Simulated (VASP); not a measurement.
Input of a VASP 6.6.1 run:

Contents of INCAR:

```
PREC = Accurate
ENCUT = 400
EDIFF = 1E-6
ISMEAR = -1
SIGMA = 0.05
LREAL = Auto
LASPH = T
NELM = 120
ALGO = Normal
ISIF = 2
LWAVE = F
LCHARG = T
GGA = PS
LELF = T
LVHAR = T
NBANDS = 166
NELECT = 258.0
ISYM = 0
GGA_COMPAT = F
```

KPOINTS

```
Automatic mesh
0
Gamma
  1 1 1
  0.25 0.25 0.25
```

The input POSCAR:

```
Si63P
1.0
   10.8655790000      0.0000000000      0.0000000000
    0.0000000000     10.8655790000      0.0000000000
    0.0000000000      0.0000000000     10.8655790000
Si P
63 1
Direct
    0.9996000000      0.9999320000      0.9996640000
    0.9983380000      0.9988900000      0.4985640000
    0.9983490000      0.4989660000      0.9985530000
    0.0003090000      0.5004810000      0.5001850000
    0.4984950000      0.9988760000      0.9985300000
    0.5002070000      0.0006730000      0.5001380000
    0.5002220000      0.5004470000      0.0003490000
    0.1254100000      0.1258580000      0.1255960000
    0.1253380000      0.1257930000      0.6250920000
    0.1253750000      0.6254850000      0.1254960000
    0.1263490000      0.6265200000      0.6261800000
    0.6251130000      0.1258210000      0.1254900000
    0.6262030000      0.1266440000      0.6262270000
    0.6262020000      0.6265260000      0.1264090000
    0.6233160000      0.6236840000      0.6232680000
    0.2498890000      0.2504560000      0.9987930000
    0.2502090000      0.2506340000      0.4985610000
    0.2497080000      0.7502840000      0.9997370000
    0.2511130000      0.7507820000      0.5002850000
    0.7499000000      0.2501160000      0.9997510000
    0.7501680000      0.2516690000      0.5003710000
    0.7500860000      0.7506010000      0.9992900000
    0.7487860000      0.7492420000      0.4977530000
    0.3748500000      0.3752030000      0.1250580000
    0.3747320000      0.3748620000      0.6271940000
    0.3749410000      0.8741490000      0.1261010000
    0.3750190000      0.8761920000      0.6256920000
    0.8737210000      0.3752700000      0.1261840000
    0.8757650000      0.3753740000      0.6256890000
    0.8749150000      0.8753630000      0.1254740000
    0.8737690000      0.8741610000      0.6257450000
    0.2500610000      0.9991660000      0.2501010000
    0.2497790000      0.0001060000      0.7499090000
    0.2503170000      0.4989810000      0.2503900000
    0.2512190000      0.5006640000      0.7503840000
    0.7499430000      0.0001630000      0.2498290000
    0.7502680000      0.9996180000      0.7501880000
    0.7503630000      0.5006980000      0.2513020000
    0.7488510000      0.4981720000      0.7488440000
    0.3748670000      0.1253480000      0.3749490000
    0.3748770000      0.1265000000      0.8738450000
    0.3748610000      0.6275140000      0.3747120000
    0.3750570000      0.6260490000      0.8759290000
    0.8736690000      0.1265960000      0.3750150000
    0.8749570000      0.1258070000      0.8750670000
    0.8758180000      0.6260600000      0.3750890000
    0.8737430000      0.6262360000      0.8738230000
    0.9987540000      0.2504180000      0.2501300000
    0.9996070000      0.2501010000      0.7499200000
    0.9995970000      0.7502720000      0.2497990000
    0.9992450000      0.7505510000      0.7501530000
    0.4985150000      0.2506860000      0.2503870000
    0.5003700000      0.2514390000      0.7504710000
    0.5003730000      0.7508380000      0.2511550000
    0.4977530000      0.7492050000      0.7488670000
    0.1250090000      0.3752460000      0.3748770000
    0.1259560000      0.3753550000      0.8737740000
    0.1259870000      0.8741840000      0.3748990000
    0.1254460000      0.8753810000      0.8749320000
    0.6268030000      0.3753090000      0.3748760000
    0.6257620000      0.3753510000      0.8758220000
    0.6257450000      0.8762530000      0.3749930000
    0.6257630000      0.8742740000      0.8737800000
    0.4976120000      0.4980360000      0.4976860000
```

Potentials or basis: VASP PAW PBE potentials, release 64 (Si, P).

The run is started by

```bash
$ cat potpaw_PBE.64/Si/POTCAR potpaw_PBE.64/P/POTCAR > POTCAR
$ mpirun -np 1 vasp_std > vasp.out
```

(1) Predict the largest force.

## Answers

(1) 0.317 eV/Å.

Caveat: the cell carries a net charge on a neutralising background, which shifts energy and pressure; the PAW data sets were made with another functional, which shifts forces and pressure a little.

Timing: the PBEsol single point behind this (64 atoms in its input) took 30 min of wall time on one MPI rank of Intel Xeon 8259CL. The host was shared, so the time is rough.
